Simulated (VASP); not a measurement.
# Ni (Fm-3m) in VASP: settings compared

Aim: see how the results for Ni move with the level of theory and the settings. Levels: r2SCAN, r2SCAN+U. Tasks: relaxation of cell and atoms, single point.

All numbers are computed with VASP 6.6.1; they aren't measurements. Logs are shortened: lines on timing, memory, paths and dates and some standing lists are left out, and cuts for length are marked.

**1. The cell of the first run**

The structure is cubic, space group Fm-3m (No. 225). Conventional cell: a = 3.409 Å, b = 3.409 Å, c = 3.409 Å, α = 90.00°, β = 90.00°, γ = 90.00°. Within 3.2 Å of Ni (site symmetry m-3m) lie 12 Ni at 2.41 Å.

**2. Relaxation of cell and atoms, r2SCAN**

Contents of POSCAR:

```
Ni
1.0
    0.0000000000      1.7047240000      1.7047240000
    1.7047240000      0.0000000000      1.7047240000
    1.7047240000      1.7047240000      0.0000000000
Ni
1
Direct
    0.0000000000      0.0000000000      0.0000000000
```

Contents of INCAR.step1:

```
ALGO = Normal
EDIFF = 1E-4
ENCUT = 600
GGA = PE
ISMEAR = 1
LASPH = T
LCHARG = F
LREAL = F
LWAVE = T
NELM = 60
PREC = Accurate
SIGMA = 0.0173
```

Contents of INCAR.step2:

```
ALGO = Normal
EDIFF = 1E-6
EDIFFG = -0.01
ENCUT = 600
IBRION = 2
ISIF = 3
ISMEAR = 1
ISTART = 1
LASPH = T
LCHARG = F
LMIXTAU = T
LREAL = F
LWAVE = F
METAGGA = R2SCAN
NELM = 60
NSW = 60
PREC = Accurate
SIGMA = 0.0173
```

Contents of KPOINTS:

```
k-points
0
Gamma
  9 9 9
```

Potentials or basis: VASP PAW PBE potentials, release 64 (Ni).

Run with:

```
cat potpaw_PBE.64/Ni/POTCAR > POTCAR
cp INCAR.step1 INCAR
mpirun -np 1 vasp_std > vasp.out
cp INCAR.step2 INCAR
mpirun -np 1 vasp_std > vasp.out
```

OUTCAR:

```text
EDIFF = 1E-6
   EDIFFG = -0.01
   ENCUT = 600
   IBRION = 2
   ISIF = 3
   ISMEAR = 1
   ISTART = 1
   LASPH = T
   LREAL = F
   METAGGA = R2SCAN
   NELM = 60
   NSW = 60
   PREC = Accurate

 ion  position               nearest neighbor table
   1  0.000  0.000  0.000-

  LATTYP: Found a face centered cubic cell.
 ALAT       =     3.4094480000

  Lattice vectors:

 A1 = (   0.0000000000,   1.7047240000,   1.7047240000)
 A2 = (   1.7047240000,   0.0000000000,   1.7047240000)
 A3 = (   1.7047240000,   1.7047240000,   0.0000000000)

Analysis of symmetry for initial positions (statically):
=====================================================================
 Subroutine PRICEL returns:
 Original cell was already a primitive cell.

 Routine SETGRP: Setting up the symmetry group for a
 face centered cubic supercell.

 Subroutine GETGRP returns: Found 48 space group operations
 (whereof 48 operations were pure point group operations)
 out of a pool of 48 trial point group operations.

The static configuration has the point symmetry O_h .

Analysis of symmetry for dynamics (positions and initial velocities):
=====================================================================
 Subroutine PRICEL returns:
 Original cell was already a primitive cell.

 Routine SETGRP: Setting up the symmetry group for a
 face centered cubic supercell.

 Subroutine GETGRP returns: Found 48 space group operations
 (whereof 48 operations were pure point group operations)
 out of a pool of 48 trial point group operations.

The dynamic configuration has the point symmetry O_h .

 Subroutine INISYM returns: Found 48 space group operations
 (whereof 48 operations are pure point group operations),
 and found     1 'primitive' translations

----------------------------------------------------------------------------------------

                                     Primitive cell

  volume of cell :       9.9081

  direct lattice vectors                    reciprocal lattice vectors
     0.000000000  1.704724000  1.704724000    -0.293302611  0.293302611  0.293302611
     1.704724000  0.000000000  1.704724000     0.293302611 -0.293302611  0.293302611
     1.704724000  1.704724000  0.000000000     0.293302611  0.293302611 -0.293302611

  length of vectors
     2.410843801  2.410843801  2.410843801     0.508015024  0.508015024  0.508015024

  position of ions in fractional coordinates (direct lattice)
     0.000000000  0.000000000  0.000000000

  ion indices of the primitive-cell ions
   primitive index   ion index
                 1           1

----------------------------------------------------------------------------------------

 KPOINTS: k-points

Automatic generation of k-mesh.
 Grid dimensions read from file:
 generate k-points for:    9    9    9

 Generating k-lattice:

  Cartesian coordinates                     Fractional coordinates (reciprocal lattice)
    -0.032589179  0.032589179  0.032589179     0.111111111  0.000000000  0.000000000
     0.032589179 -0.032589179  0.032589179     0.000000000  0.111111111  0.000000000
     0.032589179  0.032589179 -0.032589179     0.000000000  0.000000000  0.111111111

  Length of vectors
     0.056446114  0.056446114  0.056446114

  Shift w.r.t. Gamma in fractional coordinates (k-lattice)
     0.000000000  0.000000000  0.000000000

 Subroutine IBZKPT returns following result:
 ===========================================

 Found     35 irreducible k-points:

 Following reciprocal coordinates:
            Coordinates               Weight
  0.000000  0.000000  0.000000      1.000000
  0.111111  0.000000  0.000000      8.000000
  0.222222  0.000000  0.000000      8.000000
  0.333333  0.000000  0.000000      8.000000
  0.444444  0.000000  0.000000      8.000000
  0.111111  0.111111  0.000000      6.000000
[... 16 lines left out ...]
 -0.333333  0.333333  0.000000     12.000000
  0.444444  0.444444  0.000000      6.000000
 [... further k-points ...]
   k-points           NKPTS =     35   k-points in BZ     NKDIM =     35   number of bands    NBANDS=      9
   number of dos      NEDOS =    301   number of ions     NIONS =      1
   total plane-waves  NPLWV =   8000
   dimension x,y,z NGX =    20 NGY =   20 NGZ =   20
   dimension x,y,z NGXF=    40 NGYF=   40 NGZF=   40
   ions per type =               1
   NGX,Y,Z   is equivalent  to a cutoff of  13.79, 13.79, 13.79 a.u.
   NGXF,Y,Z  is equivalent  to a cutoff of  27.58, 27.58, 27.58 a.u.
 SYSTEM =  unknown system
   PREC   = accura    normal or accurate (medium, high low for compatibility)
   ISTART =      1    job   : 0-new  1-cont  2-samecut
   ICHARG =      0    charge: 1-file 2-atom 10-const
   ISPIN  =      1    spin polarized calculation?
   LNONCOLLINEAR =      F non collinear calculations
   LSORBIT =      F    spin-orbit coupling
   LASPH  =      T    aspherical Exc in radial PAW
   ENCUT  =  600.0 eV  44.10 Ry    6.64 a.u.   4.82  4.82  4.82*2*pi/ulx,y,z
   NELM   =     60;   NELMIN=  2; NELMDL=  0     # of ELM steps
   EDIFF  = 0.1E-05   stopping-criterion for ELM
   LREAL  =      F    real-space projection
   EDIFFG = -.1E-01   stopping-criterion for IOM
   NSW    =     60    number of steps for IOM
   IBRION =      2    ionic relax: 0-MD 1-quasi-New 2-CG
   NFREE  =      1    steps in history (QN), initial steepest desc. (CG)
   ISIF   =      3    stress and relaxation
   ISYM   =      2    0-nonsym 1-usesym 2-fastsym
   POTIM  = 0.5000    time-step for ionic-motion
   TEBEG  =    0.0;   TEEND  =   0.0 temperature during run
   PSTRESS=    0.0 pullay stress
   NELECT =      10.0000    total number of electrons
   NUPDOWN=      -1.0000    fix difference up-down
   EMIN   =  10.00;   EMAX   =-10.00  energy-range for DOS
   EFERMI =   0.00;   METHOD = LEGACY
   ISMEAR =     1;   SIGMA  =   0.02  broadening in eV -4-tet -1-fermi 0-gaus
   EFERMI_NEDOS =   21; number of points for ismear=-14 and -15
   IALGO  =     38    algorithm
   IMIX   =      4    mixing-type and parameters
     AMIX     =   0.40;   BMIX     =  1.00
     AMIX_MAG =   1.60;   BMIX_MAG =  1.00
  volume/ion in A,a.u.               =       9.91        66.86
  Fermi-wavevector in a.u.,A,eV,Ry     =   1.642142  3.103199 36.689891  2.696631
  Thomas-Fermi vector in A             =   2.732494
   LORBIT       =      0    0 simple, 1 ext, 2 COOP (PROOUT), +10 PAW based schemes
   METAGGA = R2SCAN    functional components
   LHFCALC =     F    Hartree Fock is set to
   AEXX    =    0.0000 exact exchange contribution
   IVDW    =     0    specifies the selected vdW correction
   LEPSILON=     F    determine dielectric tensor
   LRPA    =     F    only Hartree local field effects (RPA)
 conjugate gradient relaxation of ions
 non-spin polarized calculation
 Methfessel and Paxton  Order N= 1 SIGMA  =   0.02
  energy-cutoff  :      600.00
  volume of cell :        9.91
 maximum number of plane-waves:       335
   NGX =  9   NGY =  9   NGZ =  9

--------------------------------------- Ionic step        1  -------------------------------------------

 number of electron       9.9999997 magnetization

 Free energy of the ion-electron system (eV)
  ---------------------------------------------------
  ext. energy  EPLUGINS =         0.00000000
  ---------------------------------------------------
  free energy    TOTEN  =       -11.82233195 eV

  energy without entropy =      -11.82239045  energy(sigma->0) =      -11.82235145

 E-fermi :  10.2923     XC(G=0): -15.0112

 val. band max:       10.2695631309   @ k =  -0.4444   0.2222   0.0000
 cond. band min:      10.2967824599   @ k =   0.4444   0.1111   0.0000
 fundamental gap:      0.0272193289
 Fermi energy:        10.2922801774

 k-point     1 :       0.0000    0.0000    0.0000
  band No.  band energies     occupation
      1       0.5041      2.00000
      2       8.1912      2.00000
      3       8.1912      2.00000
      4       8.1912      2.00000
      5       9.3917      2.00000
      6       9.3917      2.00000
      7      35.9490      0.00000
      8      41.0199      0.00000
      9      41.0200      0.00000

 k-point     2 :       0.1111    0.0000    0.0000
  band No.  band energies     occupation
      1       1.0371      2.00000
      2       8.0399      2.00000
      3       8.3069      2.00000
      4       8.3069      2.00000
      5       9.3482      2.00000
      6       9.3482      2.00000
      7      33.9915      0.00000
      8      37.6185      0.00000
      9      40.1086      0.00000
[... 391 lines left out ...]
 POSITION                                       TOTAL-FORCE (eV/Angst)
 -----------------------------------------------------------------------------------
      0.00000      0.00000      0.00000         0.000000     -0.000000     -0.000000
 -----------------------------------------------------------------------------------
    total drift:                                0.000000      0.000000      0.000000

  FREE ENERGIE OF THE ION-ELECTRON SYSTEM (eV)
  ---------------------------------------------------
  free  energy   TOTEN  =       -11.8392113292 eV

  energy  without entropy=      -11.8393160381  energy(sigma->0) =      -11.83924623

--------------------------------------- Ionic step        5  -------------------------------------------

 number of electron       9.9999995 magnetization

 Free energy of the ion-electron system (eV)
  ---------------------------------------------------
  ext. energy  EPLUGINS =         0.00000000
  ---------------------------------------------------
  free energy    TOTEN  =       -11.83921141 eV

  energy without entropy =      -11.83931611  energy(sigma->0) =      -11.83924631

 E-fermi :   9.5829     XC(G=0): -14.6852

 val. band max:        9.5636849654   @ k =  -0.4444   0.2222   0.0000
 cond. band min:       9.5879237843   @ k =   0.4444   0.1111   0.0000
 fundamental gap:      0.0242388189
 Fermi energy:         9.5829242655

 k-point     1 :       0.0000    0.0000    0.0000
  band No.  band energies     occupation
      1       0.1491      2.00000
      2       7.6275      2.00000
      3       7.6275      2.00000
      4       7.6275      2.00000
      5       8.7407      2.00000
      6       8.7407      2.00000
      7      34.8373      0.00000
      8      39.5335      0.00000
      9      39.5335      0.00000

 k-point     2 :       0.1111    0.0000    0.0000
  band No.  band energies     occupation
      1       0.6642      2.00000
      2       7.4872      2.00000
      3       7.7356      2.00000
      4       7.7356      2.00000
      5       8.7008      2.00000
      6       8.7008      2.00000
      7      32.7287      0.00000
      8      36.3362      0.00000
      9      38.5791      0.00000
[... 286 lines left out ...]
 POSITION                                       TOTAL-FORCE (eV/Angst)
 -----------------------------------------------------------------------------------
      1.73122      1.73122      3.46243        -0.000000      0.000000     -0.000000
 -----------------------------------------------------------------------------------
    total drift:                               -0.000000     -0.000000      0.000000

  FREE ENERGIE OF THE ION-ELECTRON SYSTEM (eV)
  ---------------------------------------------------
  free  energy   TOTEN  =       -11.8392114144 eV

  energy  without entropy=      -11.8393161138  energy(sigma->0) =      -11.83924631

 reached required accuracy - stopping structural energy minimisation
```

It took 30 s on 1 thread of Intel Xeon 6975P-C (Granite Rapids), shared host; peak memory 0.13 GiB.

What came out:

```yaml
Free_energy: -11.8392 eV
Relaxed_volume: 10.38 Å³/atom
Relaxed_cell: a = 2.448 Å, b = 2.448 Å, c = 2.448 Å, α = 60.00°, β = 60.00°, γ = 60.00°
Space_group_after_relaxing_to_0.05_Å: Fm-3m (No. 225)
Energy_gained_by_relaxing: 16.9 meV/atom
Ionic_steps: 5
Pressure_after_relaxing: 0.0 GPa
Band_gap_on_the_k_mesh: zero (band 5 reaches 9.78 eV, above the bottom of band 6 at 8.70 eV)
```

Step by step:
| step | energy change (eV) | largest force (eV/Å) | pressure (GPa) | volume (Å³) |
| --- | --- | --- | --- | --- |
| 1 | 0.0000 | 0.0000 | 11.95 | 9.91 |
| 2 | 0.0071 | 0.0000 | -11.64 | 11.01 |
| 3 | -0.0169 | 0.0000 | -0.29 | 10.39 |
| 4 | -0.0169 | 0.0000 | 0.45 | 10.38 |
| 5 | -0.0169 | 0.0000 | 0.01 | 10.38 |

Final structure:
```
Ni
1.0
     0.00000    1.73122    1.73122
     1.73122    0.00000    1.73122
     1.73122    1.73122    0.00000
Ni
1
Direct
  0.00000 0.00000 0.00000
```

Levels at points of the mesh, in eV from the Fermi level:
| k point | band 1 | band 2 | band 3 | band 4 | band 5 | band 6 | band 7 | band 8 | band 9 |
| --- | --- | --- | --- | --- | --- | --- | --- | --- | --- |
| (0.00, 0.00, 0.00) | -9.43 | -1.96 | -1.96 | -1.96 | -0.84 | -0.84 | 25.25 | 29.95 | 29.95 |

Caveat: the PAW data sets were made with another functional, which shifts forces and pressure a little; the run has no spin polarisation.

**3. Single point, r2SCAN**

This run uses another cell than the first one, of 10.36 Å³/atom, 1.046 times its volume.

Contents of POSCAR:

```
Ni
1.0
   -0.0000002733      1.7302403701      1.7302403683
    1.7302407381     -0.0000006419      1.7302407370
    1.7302405610      1.7302405616     -0.0000004648
Ni
1
Direct
    0.0000000000      0.0000000000      0.0000000000
```

Contents of INCAR.step1:

```
SYSTEM = Ni
ALGO = Normal
EDIFF = 1E-4
ENCUT = 520
GGA = PE
ISMEAR = 1
ISYM = 0
LASPH = .TRUE.
LCHARG = .FALSE.
LREAL = .FALSE.
LWAVE = .TRUE.
NBANDS = 11
NELM = 60
PREC = Accurate
SIGMA = 0.0173
```

Contents of INCAR.step2:

```
SYSTEM = Ni
ALGO = Normal
EDIFF = 1E-6
ENCUT = 520
ISIF = 2
ISMEAR = 1
ISTART = 1
ISYM = 0
LASPH = .TRUE.
LCHARG = .TRUE.
LELF = .TRUE.
LMIXTAU = .TRUE.
LREAL = .FALSE.
LVHAR = .TRUE.
LWAVE = .FALSE.
METAGGA = R2SCAN
NBANDS = 11
NELM = 60
PREC = Accurate
SIGMA = 0.0173
```

Contents of KPOINTS:

```
k-points
0
G
  9 9 9
  0 0 0
```

Potentials or basis: VASP PAW PBE potentials, release 64 (Ni).

Run with:

```
cat potpaw_PBE.64/Ni/POTCAR > POTCAR
cp INCAR.step1 INCAR
mpirun -np 1 vasp_std > vasp.out
cp INCAR.step2 INCAR
mpirun -np 1 vasp_std > vasp.out
```

Wall time 52 s (1 thread of Intel Xeon 6975P-C (Granite Rapids), shared host); peak memory 0.15 GiB.

The run converged. Its results:

- Free energy: -11.8393 eV
- Pressure: 0.7 GPa
- Band gap on the k mesh: zero (band 5 reaches 9.81 eV, above the bottom of band 6 at 8.72 eV)

Levels at points of the mesh, in eV from the Fermi level:
| k point | band 1 | band 2 | band 3 | band 4 | band 5 | band 6 | band 7 | band 8 | band 9 | band 10 |
| --- | --- | --- | --- | --- | --- | --- | --- | --- | --- | --- |
| (0.00, 0.00, 0.00) | -9.45 | -1.96 | -1.96 | -1.96 | -0.84 | -0.84 | 25.27 | 29.98 | 29.98 | 29.98 |

Caveat: the PAW data sets were made with another functional, which shifts forces and pressure a little; the run has no spin polarisation. Spin polarisation is off, so any magnetic state and its effect on volume and gap are missing.

**4. Relaxation of cell and atoms, r2SCAN+U**

Contents of POSCAR:

```
Ni
1.0
    0.0000000000      1.7047240000      1.7047240000
    1.7047240000      0.0000000000      1.7047240000
    1.7047240000      1.7047240000      0.0000000000
Ni
1
Direct
    0.0000000000      0.0000000000      0.0000000000
```

Contents of INCAR.step1:

```
  ALGO = Normal
  EDIFF = 1E-4
  ENCUT = 600
  GGA = PE
  ISMEAR = 1
  LASPH = T
  LCHARG = F
  LDAU = T
  LDAUJ = 0
  LDAUL = 2
  LDAUTYPE = 2
  LDAUU = 3
  LMAXMIX = 4
  LREAL = F
  LWAVE = T
  NELM = 150
  PREC = Accurate
  SIGMA = 0.0173
```

Contents of INCAR.step2:

```
  ALGO = Normal
  EDIFF = 1E-7
  EDIFFG = -0.01
  ENCUT = 600
  IBRION = 2
  ISIF = 3
  ISMEAR = 1
  ISTART = 1
  LASPH = T
  LCHARG = F
  LDAU = T
  LDAUJ = 0
  LDAUL = 2
  LDAUPRINT = 1
  LDAUTYPE = 2
  LDAUU = 3
  LMAXMIX = 4
  LMIXTAU = T
  LREAL = F
  LWAVE = F
  METAGGA = R2SCAN
  NELM = 150
  NSW = 60
  PREC = Accurate
  SIGMA = 0.0173
```

Contents of KPOINTS:

```
k-points
0
Gamma
  11 11 11
```

Run with:

```
cat potpaw_PBE.64/Ni/POTCAR > POTCAR
cp INCAR.step1 INCAR
mpirun -np 1 vasp_std > vasp.out
cp INCAR.step2 INCAR
mpirun -np 1 vasp_std > vasp.out
```

Wall time 41 s (1 thread of Intel Xeon 6975P-C (Granite Rapids), shared host); peak memory 0.13 GiB.

Results (log left out):

| Item | Value |
| --- | --- |
| Free energy | -9.8914 eV |
| Relaxed volume | 10.03 Å³/atom |
| Relaxed cell | a = 2.421 Å, b = 2.421 Å, c = 2.421 Å, α = 60.00°, β = 60.00°, γ = 60.00° |
| Space group after relaxing (to 0.05 Å) | Fm-3m (No. 225) |
| Energy gained by relaxing | 1.0 meV/atom |
| Ionic steps | 3 |
| Pressure after relaxing | 0.0 GPa |
| Band gap on the k mesh | zero (band 5 reaches 9.81 eV, above the bottom of band 6 at 8.33 eV) |

Step by step:
| step | energy change (eV) | largest force (eV/Å) | pressure (GPa) | volume (Å³) |
| --- | --- | --- | --- | --- |
| 1 | 0.0000 | 0.0000 | 2.82 | 9.91 |
| 2 | 0.0002 | 0.0000 | -2.83 | 10.16 |
| 3 | -0.0010 | 0.0000 | 0.05 | 10.03 |

Final structure:
```yaml
crystal:
  lattice:
    - [0.00000, 1.71156, 1.71156]
    - [1.71156, 0.00000, 1.71156]
    - [1.71156, 1.71156, 0.00000]
  atoms:
    - { symbol: Ni, position: [0.00000, 0.00000, 0.00000] }
```

Levels at points of the mesh, in eV from the Fermi level:
```
           k point  band 2  band 3  band 4  band 5  band 6  band 7  band 8  band 9
(0.00, 0.00, 0.00)   -2.10   -2.10   -2.10   -1.21   -1.21   26.07   31.03   31.03
```

Eigenvalues of the final occupation matrices:
```tsv
site	spin	trace	eigenvalues
site 1 d	1	4.28	0.82 0.82 0.82 0.91 0.91
site 1 d	2	4.28	0.82 0.82 0.82 0.91 0.91
```

Caveat: the PAW data sets were made with another functional, which shifts forces and pressure a little; the run has no spin polarisation; U without spin polarisation on a metal has little footing; the U is typed as a test and isn't derived for this compound. Spin polarisation is off, so any magnetic state and its effect on volume and gap are missing.

**5. Summary**

| task | level | U | cell | k mesh | cutoff (eV) | gap on the mesh (eV) | pressure (GPa) | relaxed volume (Å³/atom) |
| --- | --- | --- | --- | --- | --- | --- | --- | --- |
| relaxation of cell and atoms | r2SCAN | - | relaxed from a = 2.411 Å, angles 60.0°, 1 atom | 9 × 9 × 9 | 600 | none | 0.0 | 10.38 |
| single point | r2SCAN | - | a = 2.447 Å, angles 60.0°, 1 atom | 9 × 9 × 9 | 520 | none | 0.7 | - |
| relaxation of cell and atoms | r2SCAN+U | Ni d U = 3.0 eV | relaxed from a = 2.411 Å, angles 60.0°, 1 atom | 11 × 11 × 11 | 600 | none | 0.0 | 10.03 |

Alike in all rows: potentials or basis VASP PAW PBE potentials, release 64 (Ni); no spin polarisation; smearing methfessel-paxton 0.0173 eV.

Caveats: the PAW data sets were made with another functional, which shifts forces and pressure a little; the run has no spin polarisation; U without spin polarisation on a metal has little footing (some runs); the U is typed as a test and isn't derived for this compound (some runs).

Absolute energies hang on the potentials; compare differences alone.
